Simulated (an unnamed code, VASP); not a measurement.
**MgO: VASP beside the unnamed code**

```
CELL_PARAMETERS angstrom
0.00000 2.11600 2.11600
2.11600 0.00000 2.11600
2.11600 2.11600 0.00000
ATOMIC_POSITIONS crystal
Mg 0.00000 0.00000 0.00000
O 0.50000 0.50000 0.50000
```

Alike in both runs: task single point; functional PBE; k mesh 9 × 9 × 9; occupations fermi-dirac, width 0.02 eV; no spin polarisation.

|  | VASP | unnamed code |
| --- | --- | --- |
| version | VASP 6.6.1 | unnamed code |
| potentials or method | VASP PAW PBE potentials, release 64 (Mg_sv, O) | PAW, plane waves, scalar-relativistic |
| plane-wave cutoff (eV) | 840 | 420 |
| valence electrons in the cell | 16 | 16 |

```tsv
	VASP	unnamed code	unnamed code less VASP
pressure (GPa)	2.4	2.4	-0.08
```

With one functional, cell and mesh, what is left measures potentials, basis and numerics.

Run times:

|  | VASP | unnamed code |
| --- | --- | --- |
| wall time | not given | 0.37 s |
| run on | 1 core | 2 threads |
| processor | Intel Xeon Platinum 8375C (Ice Lake) | Arm Neoverse V2 |
| launch command | `mpirun -np 1 vasp_std > vasp.out` | `dft run input.yaml --threads 2 --pin off --max-ram 5120MiB --backend cpu --events-out ev --progress --plain --runs-dir out` |

Each time is that of a single run on a host shared with other jobs, which can slow it. A run may also have computed things that aren't shown. The unnamed code was a development build.
